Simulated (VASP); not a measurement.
# LiLaMn (P4/nmm) in VASP: single point with r2SCAN

Aim: the single point of LiLaMn with r2SCAN.

Program: VASP 6.6.1. These are calculated values, not measurements. Logs are shortened: lines on timing, memory, paths and dates and some standing lists are left out, and cuts for length are marked.

## Step 1: The cell of the first run

It takes space group P4/nmm (No. 129, tetragonal). Conventional cell: a = 4.573 Å, b = 4.573 Å, c = 6.591 Å, α = 90.00°, β = 90.00°, γ = 90.00°. Within 3.6 Å of Mn (site symmetry -4m2) lie 4 La at 2.77 Å and 4 Mn at 3.23 Å and 2 Li at 3.30 Å. La (site symmetry 4mm) has 4 Mn at 2.77 Å and 4 Li at 2.87 Å within 3.6 Å. Li (site symmetry -4m2) has 4 La at 2.87 Å and 4 Li at 3.23 Å and 2 Mn at 3.30 Å within 3.8 Å.

## Step 2: Single point, r2SCAN

File POSCAR:

```
LiLaMn
1.0
    4.5730858000      0.0000000000      0.0000000000
    0.0000000000      4.5730858000      0.0000000000
    0.0000000000      0.0000000000      6.5913074000
Mn La Li
2 2 2
Direct
    0.0000000000      0.0000000000      0.0000000000
    0.5000000000      0.5000000000      0.0000000000
    0.0000000000      0.5000000000      0.7638000000
    0.5000000000      0.0000000000      0.2362000000
    0.0000000000      0.0000000000      0.5000000000
    0.5000000000      0.5000000000      0.5000000000
```

File INCAR.step1:

```
ALGO = Normal
EDIFF = 1E-4
ENCUT = 520
GGA = PE
ISMEAR = 1
LASPH = True
LCHARG = False
LREAL = False
LWAVE = True
NBANDS = 36
NELM = 100
PREC = Accurate
SIGMA = 0.0318
```

File INCAR.step2:

```
ALGO = Normal
EDIFF = 1E-6
ENCUT = 520
ISIF = 2
ISMEAR = 1
ISTART = 1
LASPH = True
LCHARG = False
LMIXTAU = True
LREAL = False
LWAVE = False
METAGGA = R2SCAN
NBANDS = 36
NELM = 100
PREC = Accurate
SIGMA = 0.0318
```

File KPOINTS:

```
k-points
0
Gamma
  6 6 4
```

Potentials or basis: VASP PAW PBE potentials, release 64 (Mn_pv, La, Li_sv).

On the command line:

```console
> cat potpaw_PBE.64/Mn_pv/POTCAR potpaw_PBE.64/La/POTCAR potpaw_PBE.64/Li_sv/POTCAR > POTCAR
> cp INCAR.step1 INCAR
> mpirun -np 1 vasp_std > vasp.out
> cp INCAR.step2 INCAR
> mpirun -np 1 vasp_std > vasp.out
```

OUTCAR:

```text
EDIFF = 1E-6
   ENCUT = 520
   ISIF = 2
   ISMEAR = 1
   ISTART = 1
   LASPH = True
   LREAL = False
   METAGGA = R2SCAN
   NELM = 100
   PREC = Accurate

 ion  position               nearest neighbor table
   1  0.000  0.000  0.000-   3 2.77   4 2.77   3 2.77   4 2.77
   2  0.500  0.500  0.000-   3 2.77   4 2.77   4 2.77   3 2.77
   3  0.000  0.500  0.764-   1 2.77   2 2.77   1 2.77   2 2.77   5 2.87   5 2.87   6 2.87   6 2.87

   4  0.500  0.000  0.236-   1 2.77   2 2.77   2 2.77   1 2.77   5 2.87   6 2.87   6 2.87   5 2.87

   5  0.000  0.000  0.500-   3 2.87   4 2.87   3 2.87   4 2.87
   6  0.500  0.500  0.500-   3 2.87   4 2.87   4 2.87   3 2.87

  LATTYP: Found a simple tetragonal cell.
 ALAT       =     4.5730858000
 C/A-ratio  =     1.4413259861

  Lattice vectors:

 A1 = (   4.5730858000,   0.0000000000,   0.0000000000)
 A2 = (   0.0000000000,   4.5730858000,   0.0000000000)
 A3 = (   0.0000000000,   0.0000000000,   6.5913074000)

Analysis of symmetry for initial positions (statically):
=====================================================================
 Subroutine PRICEL returns:
 Original cell was already a primitive cell.

 Routine SETGRP: Setting up the symmetry group for a
 simple tetragonal supercell.

 Subroutine GETGRP returns: Found 16 space group operations
 (whereof  8 operations were pure point group operations)
 out of a pool of 16 trial point group operations.

The static configuration has the point symmetry D_2d.
 The point group associated with its full space group is D_4h.

Analysis of symmetry for dynamics (positions and initial velocities):
=====================================================================
 Subroutine PRICEL returns:
 Original cell was already a primitive cell.

 Routine SETGRP: Setting up the symmetry group for a
 simple tetragonal supercell.

 Subroutine GETGRP returns: Found 16 space group operations
 (whereof  8 operations were pure point group operations)
 out of a pool of 16 trial point group operations.

The dynamic configuration has the point symmetry D_2d.
 The point group associated with its full space group is D_4h.

 Subroutine INISYM returns: Found 16 space group operations
 (whereof  8 operations are pure point group operations),
 and found     1 'primitive' translations

----------------------------------------------------------------------------------------

                                     Primitive cell

  volume of cell :     137.8448

  direct lattice vectors                    reciprocal lattice vectors
     4.573085800  0.000000000  0.000000000     0.218670728  0.000000000  0.000000000
     0.000000000  4.573085800  0.000000000     0.000000000  0.218670728  0.000000000
     0.000000000  0.000000000  6.591307400     0.000000000  0.000000000  0.151714969

  length of vectors
     4.573085800  4.573085800  6.591307400     0.218670728  0.218670728  0.151714969

  position of ions in fractional coordinates (direct lattice)
     0.000000000  0.000000000  0.000000000
     0.500000000  0.500000000  0.000000000
     0.000000000  0.500000000  0.763800000
     0.500000000  0.000000000  0.236200000
     0.000000000  0.000000000  0.500000000
     0.500000000  0.500000000  0.500000000

  ion indices of the primitive-cell ions
   primitive index   ion index
                 1           1
                 2           2
                 3           3
                 4           4
                 5           5
                 6           6

----------------------------------------------------------------------------------------

 KPOINTS: k-points

Automatic generation of k-mesh.
 Grid dimensions read from file:
 generate k-points for:    6    6    4

 Generating k-lattice:

  Cartesian coordinates                     Fractional coordinates (reciprocal lattice)
     0.036445121  0.000000000  0.000000000     0.166666667  0.000000000  0.000000000
     0.000000000  0.036445121  0.000000000     0.000000000  0.166666667  0.000000000
     0.000000000  0.000000000  0.037928742     0.000000000  0.000000000  0.250000000

  Length of vectors
     0.036445121  0.036445121  0.037928742

  Shift w.r.t. Gamma in fractional coordinates (k-lattice)
     0.000000000  0.000000000  0.000000000

 Subroutine IBZKPT returns following result:
 ===========================================

 Found     30 irreducible k-points:

 Following reciprocal coordinates:
            Coordinates               Weight
  0.000000  0.000000  0.000000      1.000000
  0.166667  0.000000  0.000000      4.000000
  0.333333  0.000000  0.000000      4.000000
  0.500000  0.000000  0.000000      2.000000
  0.166667  0.166667  0.000000      4.000000
  0.333333  0.166667  0.000000      8.000000
[... 16 lines left out ...]
  0.333333  0.000000  0.500000      4.000000
  0.500000  0.000000  0.500000      2.000000
 [... further k-points ...]
   k-points           NKPTS =     30   k-points in BZ     NKDIM =     30   number of bands    NBANDS=     36
   number of dos      NEDOS =    301   number of ions     NIONS =      6
   total plane-waves  NPLWV =  64800
   dimension x,y,z NGX =    36 NGY =   36 NGZ =   50
   dimension x,y,z NGXF=    72 NGYF=   72 NGZF=  100
   ions per type =               2   2   2
   NGX,Y,Z   is equivalent  to a cutoff of  13.09, 13.09, 12.61 a.u.
   NGXF,Y,Z  is equivalent  to a cutoff of  26.17, 26.17, 25.22 a.u.
 SYSTEM =  unknown system
   PREC   = accura    normal or accurate (medium, high low for compatibility)
   ISTART =      1    job   : 0-new  1-cont  2-samecut
   ICHARG =      0    charge: 1-file 2-atom 10-const
   ISPIN  =      1    spin polarized calculation?
   LNONCOLLINEAR =      F non collinear calculations
   LSORBIT =      F    spin-orbit coupling
   LASPH  =      T    aspherical Exc in radial PAW
   ENCUT  =  520.0 eV  38.22 Ry    6.18 a.u.   8.50  8.50 12.26*2*pi/ulx,y,z
   NELM   =    100;   NELMIN=  2; NELMDL=  0     # of ELM steps
   EDIFF  = 0.1E-05   stopping-criterion for ELM
   LREAL  =      F    real-space projection
   EDIFFG = 0.1E-04   stopping-criterion for IOM
   NSW    =      0    number of steps for IOM
   IBRION =     -1    ionic relax: 0-MD 1-quasi-New 2-CG
   NFREE  =      0    steps in history (QN), initial steepest desc. (CG)
   ISIF   =      2    stress and relaxation
   ISYM   =      2    0-nonsym 1-usesym 2-fastsym
   POTIM  = 0.5000    time-step for ionic-motion
   TEBEG  =    0.0;   TEEND  =   0.0 temperature during run
   PSTRESS=    0.0 pullay stress
   NELECT =      54.0000    total number of electrons
   NUPDOWN=      -1.0000    fix difference up-down
   EMIN   =  10.00;   EMAX   =-10.00  energy-range for DOS
   EFERMI =   0.00;   METHOD = LEGACY
   ISMEAR =     1;   SIGMA  =   0.03  broadening in eV -4-tet -1-fermi 0-gaus
   EFERMI_NEDOS =   21; number of points for ismear=-14 and -15
   IALGO  =     38    algorithm
   IMIX   =      4    mixing-type and parameters
     AMIX     =   0.40;   BMIX     =  1.00
     AMIX_MAG =   1.60;   BMIX_MAG =  1.00
  volume/ion in A,a.u.               =      22.97       155.04
  Fermi-wavevector in a.u.,A,eV,Ry     =   1.197869  2.263644 19.522866  1.434890
  Thomas-Fermi vector in A             =   2.333773
   LORBIT       =      0    0 simple, 1 ext, 2 COOP (PROOUT), +10 PAW based schemes
   METAGGA = R2SCAN    functional components
   LHFCALC =     F    Hartree Fock is set to
   AEXX    =    0.0000 exact exchange contribution
   IVDW    =     0    specifies the selected vdW correction
   LEPSILON=     F    determine dielectric tensor
   LRPA    =     F    only Hartree local field effects (RPA)
 non-spin polarized calculation
 Methfessel and Paxton  Order N= 1 SIGMA  =   0.03
  energy-cutoff  :      520.00
  volume of cell :      137.84
 maximum number of plane-waves:      3737
 NGX is ok and might be reduce to    36
   NGX = 17   NGY = 17   NGZ = 25

 number of electron      54.0000009 magnetization

 Free energy of the ion-electron system (eV)
  ---------------------------------------------------
  ext. energy  EPLUGINS =         0.00000000
  ---------------------------------------------------
  free energy    TOTEN  =       -85.58823003 eV

  energy without entropy =      -85.58794766  energy(sigma->0) =      -85.58813590

 E-fermi :   5.5439     XC(G=0): -10.1221

 val. band max:        5.5417633004   @ k =   0.5000   0.3333   0.2500
 cond. band min:       5.5458271911   @ k =   0.0000   0.0000   0.5000
 fundamental gap:      0.0040638907
 Fermi energy:         5.5439420327

 k-point     1 :       0.0000    0.0000    0.0000
  band No.  band energies     occupation
      1     -43.3830      2.00000
      2     -43.3830      2.00000
      3     -43.3596      2.00000
      4     -43.3579      2.00000
      5     -43.3579      2.00000
      6     -43.3531      2.00000
[... 28 lines left out ...]
     35       8.0748      0.00000
     36       8.4689      0.00000

 k-point     2 :       0.1667    0.0000    0.0000
  band No.  band energies     occupation
      1     -43.3816      2.00000
      2     -43.3814      2.00000
      3     -43.3598      2.00000
      4     -43.3596      2.00000
      5     -43.3591      2.00000
      6     -43.3535      2.00000
[... 28 lines left out ...]
     35       8.0418      0.00000
     36       8.3457      0.00000

 k-point     3 :       0.3333    0.0000    0.0000
  band No.  band energies     occupation
      1     -43.3774      2.00000
      2     -43.3768      2.00000
      3     -43.3648      2.00000
      4     -43.3642      2.00000
      5     -43.3578      2.00000
      6     -43.3546      2.00000
[... 28 lines left out ...]
     35       8.1406      0.00000
     36       8.2841      0.00000
[... 742 lines left out ...]
 k-point    23 :       0.3333    0.0000    0.5000
  band No.  band energies     occupation
      1     -43.3774      2.00000
      2     -43.3768      2.00000
      3     -43.3648      2.00000
      4     -43.3642      2.00000
      5     -43.3579      2.00000
      6     -43.3547      2.00000
[... 28 lines left out ...]
     35       8.3846      0.00000
     36       8.4594      0.00000

 k-point    24 :       0.5000    0.0000    0.5000
  band No.  band energies     occupation
      1     -43.3713      2.00000
      2     -43.3713      2.00000
      3     -43.3705      2.00000
      4     -43.3705      2.00000
      5     -43.3563      2.00000
      6     -43.3563      2.00000
[... 28 lines left out ...]
     35       8.4470      0.00000
     36       8.4470      0.00000

 [... further k-points ...]

------------------------ aborting loop because EDIFF is reached ----------------------------------------

  FORCE on cell =-STRESS in cart. coord.  units (eV):
  Direction    XX          YY          ZZ          XY          YZ          ZX
  --------------------------------------------------------------------------------------
  -------------------------------------------------------------------------------------
  Total       -4.1592122     -4.1592122     -0.6560325      0.0000000      0.0000000      0.0000000
  in kB      -48.3427543    -48.3427543     -7.6251018      0.0000000      0.0000000      0.0000000
  external PRESSURE =     -34.7702035 kB  Pullay stress =       0.0000000 kB

 VOLUME and BASIS-vectors are now :
 -----------------------------------------------------------------------------
  energy-cutoff  :      520.00
  volume of cell :      137.84
      direct lattice vectors                 reciprocal lattice vectors
     4.573085800  0.000000000  0.000000000     0.218670728  0.000000000  0.000000000
     0.000000000  4.573085800  0.000000000     0.000000000  0.218670728  0.000000000
     0.000000000  0.000000000  6.591307400     0.000000000  0.000000000  0.151714969

 POSITION                                       TOTAL-FORCE (eV/Angst)
 -----------------------------------------------------------------------------------
      0.00000      0.00000      0.00000         0.000000     -0.000000      0.000000
      2.28654      2.28654      0.00000        -0.000000      0.000000      0.000000
      0.00000      2.28654      5.03444         0.000000     -0.000000      2.176808
      2.28654      0.00000      1.55687        -0.000000     -0.000000     -2.176808
      0.00000      0.00000      3.29565         0.000000     -0.000000      0.000000
      2.28654      2.28654      3.29565         0.000000     -0.000000      0.000000
 -----------------------------------------------------------------------------------
    total drift:                                0.000000      0.000000      0.000000

  FREE ENERGIE OF THE ION-ELECTRON SYSTEM (eV)
  ---------------------------------------------------
  free  energy   TOTEN  =       -85.5882300255 eV

  energy  without entropy=      -85.5879476578  energy(sigma->0) =      -85.58813590
```

Wall time 8.3 min (1 thread of Intel Xeon Platinum 8559C (Emerald Rapids), shared host); peak memory 0.36 GiB.

Results:

```
Free energy            : -85.5882 eV
Largest force          : 2.177 eV/Å
Band gap on the k mesh : zero (bands 27 and 28 overlap by 0.51 eV)
```

Forces in eV/Å, atoms in the order of the input:
```
Mn   0.000  0.000  0.000
Mn   0.000  0.000  0.000
La   0.000  0.000  2.177
La   0.000  0.000 -2.177
Li   0.000  0.000  0.000
Li   0.000  0.000  0.000
```

Caveat: the cutoff is under 1.25 times the usual one of these potentials, so pressure, stress and relaxed cells hold a basis-set (Pulay) error; the PAW data sets were made with another functional, which shifts forces and pressure a little; spin-orbit coupling is left out, which moves the levels of the heavy elements; the run has no spin polarisation.
